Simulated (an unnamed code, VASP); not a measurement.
Cr in VASP and in the unnamed code

Contents of INCAR:

```
ALGO = Normal ; EDIFF = 1E-6
EDIFFG = -0.01 ; ENCUT = 600
GGA = PS ; IBRION = 2
ISIF = 3 ; ISMEAR = 0
LASPH = T ; LCHARG = F
LREAL = F ; LWAVE = F
NELM = 100 ; NSW = 100
PREC = Accurate ; SIGMA = 0.1
```

KPOINTS

```
k-points
0
Gamma
  15 15 12
```

POSCAR

```
Cr
1.0
    3.7639006887      0.0000000000      0.0000000000
   -1.8819503443      3.2596336137      0.0000000000
    0.0000000000      0.0000000000      4.3281395597
Cr
4
Direct
    0.0000000000      0.0000000000      0.2500000000
    0.0000000000      0.0000000000      0.7500000000
    0.3333333333      0.6666666667      0.7500000000
    0.6666666667      0.3333333333      0.2500000000
```

Input for the unnamed code:

```yaml
crystal:
  lattice:
    - [3.7639006887, 0.0, 0.0]
    - [-1.8819503443, 3.2596336137, 0.0]
    - [0.0, 0.0, 4.3281395597]
  atoms:
    - { symbol: Cr, position: [0.0, 0.0, 0.25] }
    - { symbol: Cr, position: [0.0, 0.0, 0.75] }
    - { symbol: Cr, position: [0.3333333333, 0.6666666667, 0.75] }
    - { symbol: Cr, position: [0.6666666667, 0.3333333333, 0.25] }
basis:
  ecutwfc: 420
kpoints:
  mp_grid: { grid: [15, 15, 12] }
hamiltonian:
  xc: pbesol
scf:
  occupations: { method: gaussian, width: 0.1 }
output:
  forces: true
  stress: true
  eigenvalues: true
relax:
  adjacent_minimum: "off"
  f_tol: 0.01
  max_steps: 80
  cell: { stress_tol: 0.05 }
```

Alike in both runs: task relaxation of cell and atoms; functional PBEsol; k mesh 15 × 15 × 12; occupations gaussian, width 0.1 eV; no spin polarisation.

```csv
,VASP,unnamed code
version,VASP 6.6.1,unnamed code
potentials or method,"VASP PAW PBE potentials, release 64 (Cr_pv)","scalar-relativistic, plane waves, PAW"
plane-wave cutoff (eV),600,420
valence electrons in the cell,48,56
```

VASP gave:

```
gap on the k mesh at the Fermi level, each at its own relaxed structure (eV)  : none
relaxed volume (Å³/atom)                                                      : 13.29
relaxed length of the cell vector where the two differ most in proportion (Å) : 3.777
```

Question: Which values does the unnamed code return?

Answer: gap on the k mesh at the Fermi level, each at its own relaxed structure (eV): none; relaxed volume (Å³/atom): 13.28; relaxed length of the cell vector where the two differ most in proportion (Å): 3.775.

VASP's potentials were made for PBE, not for PBEsol. A gap of «none» marks a metal or a gap that the smearing closes. VASP's potentials hold 48 valence electrons a cell and the unnamed code's 56, so a difference there can come from the potentials and not from the codes.
